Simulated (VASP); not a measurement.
Write the native input for VASP 6.6.1 that does the following.

```
Task                    : density of states
Functional              : PBE
Potentials or basis     : VASP PAW PBE potentials, release 64 (Mn_pv)
Cutoff                  : 520 eV
k mesh                  : 15 × 15 × 15
Occupations             : fermi-dirac, width 0.1 eV
Spin                    : no spin polarisation
Dipole correction       : no
k mesh for the DOS      : 23 × 23 × 23
Occupations for the DOS : tetrahedron
Further INCAR settings  : ALGO = Normal; EDIFF = 1e-07; NBANDS = 12
```

Crystal: Mn.

```xyz
1
Lattice="-1.5088 1.5088 1.5088 1.5088 -1.5088 1.5088 1.5088 1.5088 -1.5088" Properties=species:S:1:pos:R:3 pbc="T T T"
Mn    0.0000    0.0000    0.0000
```

One way to write it, as run:

POSCAR

```
Mn
1.0
   -1.5088390000      1.5088390000      1.5088390000
    1.5088390000     -1.5088390000      1.5088390000
    1.5088390000      1.5088390000     -1.5088390000
Mn
1
Direct
    0.0000000000      0.0000000000      0.0000000000
```

INCAR.step1

```
ALGO     = Normal         # electronic algorithm
EDIFF    = 1E-7           # SCF threshold, eV
ENCUT    = 520            # plane-wave cutoff, eV
GGA      = PE             # functional
ISIF     = 2              # what is computed and relaxed
ISMEAR   = -1             # smearing method
LASPH    = True           # aspherical terms in the spheres
LCHARG   = True           # write CHGCAR
LMAXMIX  = 4              # l up to which the mixer works
LREAL    = False          # projectors in reciprocal space
LWAVE    = False          # write WAVECAR
NBANDS   = 12             # bands
NELM     = 60             # most SCF steps
PREC     = Accurate       # precision mode
SIGMA    = 0.1            # smearing width, eV
```

KPOINTS.step1

```
k-points
0
Gamma
  15 15 15
```

INCAR.step2

```
ALGO     = Normal         # electronic algorithm
EDIFF    = 1E-7           # SCF threshold, eV
ENCUT    = 520            # plane-wave cutoff, eV
GGA      = PE             # functional
ICHARG   = 11             # starting density
ISIF     = 2              # what is computed and relaxed
ISMEAR   = -5             # smearing method
LASPH    = True           # aspherical terms in the spheres
LCHARG   = False          # write CHGCAR
LMAXMIX  = 4              # l up to which the mixer works
LORBIT   = 11             # projections on sites
LREAL    = False          # projectors in reciprocal space
LWAVE    = False          # write WAVECAR
NBANDS   = 12             # bands
NEDOS    = 2001           # points of the DOS
NELM     = 60             # most SCF steps
PREC     = Accurate       # precision mode
SIGMA    = 0.1            # smearing width, eV
```

KPOINTS.step2

```
k-points
0
Gamma
  23 23 23
```

Potentials or basis: VASP PAW PBE potentials, release 64 (Mn_pv).

Command:

```bash
$ cat potpaw_PBE.64/Mn_pv/POTCAR > POTCAR
$ cp INCAR.step1 INCAR
$ cp KPOINTS.step1 KPOINTS
$ mpirun -np 1 vasp_std > vasp.out
$ cp INCAR.step2 INCAR
$ cp KPOINTS.step2 KPOINTS
$ mpirun -np 1 vasp_std > vasp.out
```

Results of the run:

| Quantity | Value |
| --- | --- |
| Valence electrons inside the program's atomic spheres | Mn 11.58 |

Caveat: the run has no spin polarisation.

Wall time 96 s on 1 thread of Intel(R) Xeon(R) Platinum 8259CL CPU @ 2.50GHz (Skylake/Cascade Lake), on a shared host, peak memory 0.19 GiB.
